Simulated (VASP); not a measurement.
# HfO2 in VASP: notebook

Runs on HfO2. Level: PBE+D3(BJ). Tasks: single point.

Program: VASP 6.6.1. These are calculated values, not measurements. Logs are shortened: lines on timing, memory, paths and dates and some standing lists are left out, and cuts for length are marked.

## (1) The cell of the first run

The cell holds a slab with vacuum, 3 atoms: a = 2.983 Å, b = 2.983 Å, c = 32.000 Å, α = 90.00°, β = 90.00°, γ = 120.00°.

## (2) Single point, PBE+D3(BJ)

File INCAR:

```
SYSTEM = HfO2
  PREC = Accurate
  ENCUT = 520
  EDIFF = 1E-6
  ISMEAR = 0
  SIGMA = 0.02
  LREAL = .False.
  LASPH = .True.
  NELM = 120
  ALGO = Normal
  ISIF = 2
  LWAVE = .False.
  LCHARG = .False.
  LDIPOL = .True.
  IDIPOL = 3
  DIPOL = 0.5 0.5 0.500
  GGA = PE
  IVDW = 12
  NBANDS = 18
  GGA_COMPAT = .False.
  NELMDL = -8
```

File KPOINTS:

```
regular mesh
0
Gamma
  9 9 1
  0 0 0
```

File POSCAR:

```
HfO2
1.0
    2.9830000000      0.0000000000      0.0000000000
   -1.4915000000      2.5833537795      0.0000000000
    0.0000000000      0.0000000000     32.0000000000
Hf O
1 2
Direct
    0.0000000000      0.0000000000      0.5000000000
    0.3333333333      0.6666666667      0.5325312500
    0.6666666667      0.3333333333      0.4674687500
```

Potentials or basis: VASP PAW PBE potentials, release 64 (Hf_pv, O).

On the command line:

```bash
$ cat potpaw_PBE.64/Hf_pv/POTCAR potpaw_PBE.64/O/POTCAR > POTCAR
$ mpirun -np 1 vasp_std > vasp.out
```

OUTCAR:

```text
SYSTEM = HfO2
   PREC = Accurate
   ENCUT = 520
   EDIFF = 1E-6
   ISMEAR = 0
   LREAL = .False.
   LASPH = .True.
   NELM = 120
   ISIF = 2
   GGA = PE
   IVDW = 12
   NELMDL = -8
 IVDW          = 12

 ion  position               nearest neighbor table
   1  0.000  0.000  0.500-   2 2.01   3 2.01   3 2.01   2 2.01   3 2.01   2 2.01
   2  0.333  0.667  0.533-   1 2.01   1 2.01   1 2.01
   3  0.667  0.333  0.467-   1 2.01   1 2.01   1 2.01

  LATTYP: Found a hexagonal cell.
 ALAT       =     2.9830000000
 C/A-ratio  =    10.7274555816

  Lattice vectors:

 A1 = (   2.9830000000,   0.0000000000,   0.0000000000)
 A2 = (  -1.4915000000,   2.5833537795,   0.0000000000)
 A3 = (   0.0000000000,   0.0000000000,  32.0000000000)

Analysis of symmetry for initial positions (statically):
=====================================================================
 Subroutine PRICEL returns:
 Original cell was already a primitive cell.

 Routine SETGRP: Setting up the symmetry group for a
 hexagonal supercell.

 Subroutine GETGRP returns: Found 12 space group operations
 (whereof 12 operations were pure point group operations)
 out of a pool of 24 trial point group operations.

The static configuration has the point symmetry D_3d.

Analysis of symmetry for dynamics (positions and initial velocities):
=====================================================================
 Subroutine PRICEL returns:
 Original cell was already a primitive cell.

 Routine SETGRP: Setting up the symmetry group for a
 hexagonal supercell.

 Subroutine GETGRP returns: Found 12 space group operations
 (whereof 12 operations were pure point group operations)
 out of a pool of 24 trial point group operations.

The dynamic configuration has the point symmetry D_3d.

 Subroutine INISYM returns: Found 12 space group operations
 (whereof 12 operations are pure point group operations),
 and found     1 'primitive' translations

----------------------------------------------------------------------------------------

                                     Primitive cell

  volume of cell :     246.5966

  direct lattice vectors                    reciprocal lattice vectors
     2.983000000  0.000000000  0.000000000     0.335232987  0.193546855  0.000000000
    -1.491500000  2.583353779  0.000000000     0.000000000  0.387093710  0.000000000
     0.000000000  0.000000000 32.000000000     0.000000000  0.000000000  0.031250000

  length of vectors
     2.983000000  2.983000000 32.000000000     0.387093710  0.387093710  0.031250000

  position of ions in fractional coordinates (direct lattice)
     0.000000000  0.000000000  0.500000000
     0.333333333  0.666666667  0.532531250
     0.666666667  0.333333333  0.467468750

  ion indices of the primitive-cell ions
   primitive index   ion index
                 1           1
                 2           2
                 3           3

----------------------------------------------------------------------------------------

 KPOINTS: regular mesh

Automatic generation of k-mesh.
 Grid dimensions read from file:
 generate k-points for:    9    9    1

 Generating k-lattice:

  Cartesian coordinates                     Fractional coordinates (reciprocal lattice)
     0.037248110  0.021505206  0.000000000     0.111111111  0.000000000  0.000000000
     0.000000000  0.043010412  0.000000000     0.000000000  0.111111111  0.000000000
     0.000000000  0.000000000  0.031250000     0.000000000  0.000000000  1.000000000

  Length of vectors
     0.043010412  0.043010412  0.031250000

  Shift w.r.t. Gamma in fractional coordinates (k-lattice)
     0.000000000  0.000000000  0.000000000

 Subroutine IBZKPT returns following result:
 ===========================================

 Found     12 irreducible k-points:

 Following reciprocal coordinates:
            Coordinates               Weight
  0.000000  0.000000  0.000000      1.000000
  0.111111 -0.000000  0.000000      6.000000
  0.222222  0.000000  0.000000      6.000000
  0.333333  0.000000  0.000000      6.000000
  0.444444  0.000000  0.000000      6.000000
  0.111111  0.111111  0.000000      6.000000
  0.222222  0.111111  0.000000     12.000000
  0.333333  0.111111  0.000000     12.000000
  0.444444  0.111111  0.000000      6.000000
  0.222222  0.222222  0.000000      6.000000
  0.333333  0.222222  0.000000     12.000000
  0.333333  0.333333  0.000000      2.000000
   k-points           NKPTS =     12   k-points in BZ     NKDIM =     12   number of bands    NBANDS=     18
   number of dos      NEDOS =    301   number of ions     NIONS =      3
   total plane-waves  NPLWV = 138240
   dimension x,y,z NGX =    24 NGY =   24 NGZ =  240
   dimension x,y,z NGXF=    48 NGYF=   48 NGZF=  480
   ions per type =               1   2
   NGX,Y,Z   is equivalent  to a cutoff of  13.38, 13.38, 12.47 a.u.
   NGXF,Y,Z  is equivalent  to a cutoff of  26.75, 26.75, 24.94 a.u.
 SYSTEM =  HfO2
   PREC   = accura    normal or accurate (medium, high low for compatibility)
   ISTART =      0    job   : 0-new  1-cont  2-samecut
   ICHARG =      2    charge: 1-file 2-atom 10-const
   ISPIN  =      1    spin polarized calculation?
   LNONCOLLINEAR =      F non collinear calculations
   LSORBIT =      F    spin-orbit coupling
   LASPH  =      T    aspherical Exc in radial PAW
   ENCUT  =  520.0 eV  38.22 Ry    6.18 a.u.   5.55  5.55 59.50*2*pi/ulx,y,z
   NELM   =    120;   NELMIN=  2; NELMDL= -8     # of ELM steps
   EDIFF  = 0.1E-05   stopping-criterion for ELM
   LREAL  =      F    real-space projection
[... 7 lines left out ...]
   TEBEG  =    0.0;   TEEND  =   0.0 temperature during run
   PSTRESS=    0.0 pullay stress
   NELECT =      22.0000    total number of electrons
   NUPDOWN=      -1.0000    fix difference up-down
   EMIN   =  10.00;   EMAX   =-10.00  energy-range for DOS
   EFERMI =   0.00;   METHOD = LEGACY
   ISMEAR =     0;   SIGMA  =   0.02  broadening in eV -4-tet -1-fermi 0-gaus
   EFERMI_NEDOS =   21; number of points for ismear=-14 and -15
   IALGO  =     38    algorithm
   IMIX   =      4    mixing-type and parameters
     AMIX     =   0.40;   BMIX     =  1.00
     AMIX_MAG =   1.60;   BMIX_MAG =  1.00
  volume/ion in A,a.u.               =      82.20       554.71
  Fermi-wavevector in a.u.,A,eV,Ry     =   0.731510  1.382353  7.280563  0.535106
  Thomas-Fermi vector in A             =   1.823744
   LORBIT       =      0    0 simple, 1 ext, 2 COOP (PROOUT), +10 PAW based schemes
   GGA     = PE    functional components
   LHFCALC =     F    Hartree Fock is set to
   AEXX    =    0.0000 exact exchange contribution
   IVDW    =    12    specifies the selected vdW correction
   LEPSILON=     F    determine dielectric tensor
   LRPA    =     F    only Hartree local field effects (RPA)
 non-spin polarized calculation
 Gauss-broadening in eV      SIGMA  =   0.02
  energy-cutoff  :      520.00
  volume of cell :      246.60
 maximum number of plane-waves:      6731
 NGX is ok and might be reduce to    24
   NGX = 11   NGY = 11   NGZ =119

 dipolmoment           0.000000      0.000000      0.000000 electrons x Angstroem

 number of electron      22.0000004 magnetization

 dipolmoment           0.000000      0.000000     -0.000000 electrons x Angstroem

 Free energy of the ion-electron system (eV)
  ---------------------------------------------------
  ext. energy  EPLUGINS =         0.00000000
  ---------------------------------------------------
  free energy    TOTEN  =       -28.93783840 eV

  energy without entropy =      -28.93783840  energy(sigma->0) =      -28.93783840

 E-fermi :  -6.8930     XC(G=0):  -1.8899

 val. band max:       -7.0663639963   @ k =   0.2222   0.1111   0.0000
 cond. band min:      -2.2320260100   @ k =   0.4444   0.0000   0.0000
 fundamental gap:      4.8343379863
 Fermi energy:        -6.8929766296

 k-point     1 :       0.0000    0.0000    0.0000
  band No.  band energies     occupation
      1     -35.4059      2.00000
      2     -34.5818      2.00000
      3     -34.5818      2.00000
      4     -24.4950      2.00000
      5     -22.1007      2.00000
      6     -10.9827      2.00000
[... 10 lines left out ...]
     17       1.4405      0.00000
     18       1.7451      0.00000

 k-point     2 :       0.1111   -0.0000    0.0000
  band No.  band energies     occupation
      1     -35.3554      2.00000
      2     -34.8143      2.00000
      3     -34.6206      2.00000
      4     -24.1900      2.00000
      5     -22.2931      2.00000
      6     -10.7774      2.00000
[... 10 lines left out ...]
     17       1.7207      0.00000
     18       1.9354      0.00000

 k-point     3 :       0.2222    0.0000    0.0000
  band No.  band energies     occupation
      1     -35.3696      2.00000
      2     -35.2054      2.00000
      3     -34.7173      2.00000
      4     -23.5583      2.00000
      5     -22.6620      2.00000
      6     -10.7366      2.00000
[... 10 lines left out ...]
     17       2.5593      0.00000
     18       2.7232      0.00000

 k-point     4 :       0.3333    0.0000    0.0000
  band No.  band energies     occupation
      1     -35.9055      2.00000
      2     -35.0544      2.00000
      3     -34.8249      2.00000
      4     -23.5878      2.00000
      5     -22.3513      2.00000
      6     -11.1163      2.00000
[... 123 lines left out ...]
      4     -23.1855      2.00000
      5     -22.6151      2.00000
      6     -10.6042      2.00000
[... 10 lines left out ...]
     17       4.7473      0.00000
     18       4.9089      0.00000

 k-point    11 :       0.3333    0.2222    0.0000
  band No.  band energies     occupation
      1     -36.0135      2.00000
      2     -35.3652      2.00000
      3     -34.9046      2.00000
      4     -23.2697      2.00000
      5     -22.3886      2.00000
      6     -10.7794      2.00000
[... 10 lines left out ...]
     17       6.0211      0.00000
     18       6.4059      0.00000

 k-point    12 :       0.3333    0.3333    0.0000
  band No.  band energies     occupation
      1     -35.7532      2.00000
      2     -35.7532      2.00000
      3     -34.8808      2.00000
      4     -22.8044      2.00000
      5     -22.8044      2.00000
      6     -10.0509      2.00000
[... 10 lines left out ...]
     17       6.8325      0.00000
     18       7.5843      0.00000

------------------------ aborting loop because EDIFF is reached ----------------------------------------

 vacuum level on the upper side and lower side of the slab       (xc-potential included)        -0.008        -0.008

 Edisp (eV)   -0.38295

 E8    (eV) :    -0.1743

  FORCE on cell =-STRESS in cart. coord.  units (eV):
  Direction    XX          YY          ZZ          XY          YZ          ZX
  --------------------------------------------------------------------------------------
  -------------------------------------------------------------------------------------
  Total      11.83787    11.83787     2.21683     0.00000     0.00000     0.00000
  in kB      76.91252    76.91252    14.40307     0.00000     0.00000     0.00000
  external pressure =       56.08 kB  Pullay stress =        0.00 kB

 VOLUME and BASIS-vectors are now :
 -----------------------------------------------------------------------------
  energy-cutoff  :      520.00
  volume of cell :      246.60
      direct lattice vectors                 reciprocal lattice vectors
     2.983000000  0.000000000  0.000000000     0.335232987  0.193546855  0.000000000
    -1.491500000  2.583353779  0.000000000     0.000000000  0.387093710  0.000000000
     0.000000000  0.000000000 32.000000000     0.000000000  0.000000000  0.031250000

 POSITION                                       TOTAL-FORCE (eV/Angst)
 -----------------------------------------------------------------------------------
      0.00000      0.00000     16.00000         0.000000      0.000000      0.000000
     -0.00000      1.72224     17.04100         0.000000     -0.000000      1.088749
      1.49150      0.86112     14.95900        -0.000000      0.000000     -1.088749
 -----------------------------------------------------------------------------------
    total drift:                               -0.000000      0.000000     -0.000000

  FREE ENERGIE OF THE ION-ELECTRON SYSTEM (eV)
  ---------------------------------------------------
  free  energy   TOTEN  =       -29.3207923354 eV

  energy  without entropy=      -29.3207923354  energy(sigma->0) =      -29.32079234

 vacuum level on the upper side and lower side of the slab         1.442         1.442
```

Wall time 51 s (1 thread of Intel Xeon 6975P-C (Granite Rapids), shared host); peak memory 0.39 GiB.

What came out:

```
Free energy                : -29.3208 eV
Largest force              : 1.089 eV/Å
Band gap on the k mesh     : 4.83 eV (least direct gap 5.23 eV)
Dispersion energy per atom : -0.128 eV
```

Forces in eV/Å, atoms in the order of the input:
```
Hf   0.000  0.000  0.000
O    0.000  0.000  1.089
O    0.000  0.000 -1.089
```

Caveat: spin-orbit coupling is left out, which moves the levels of the heavy elements.

(Part 1 of 3 ends here.)
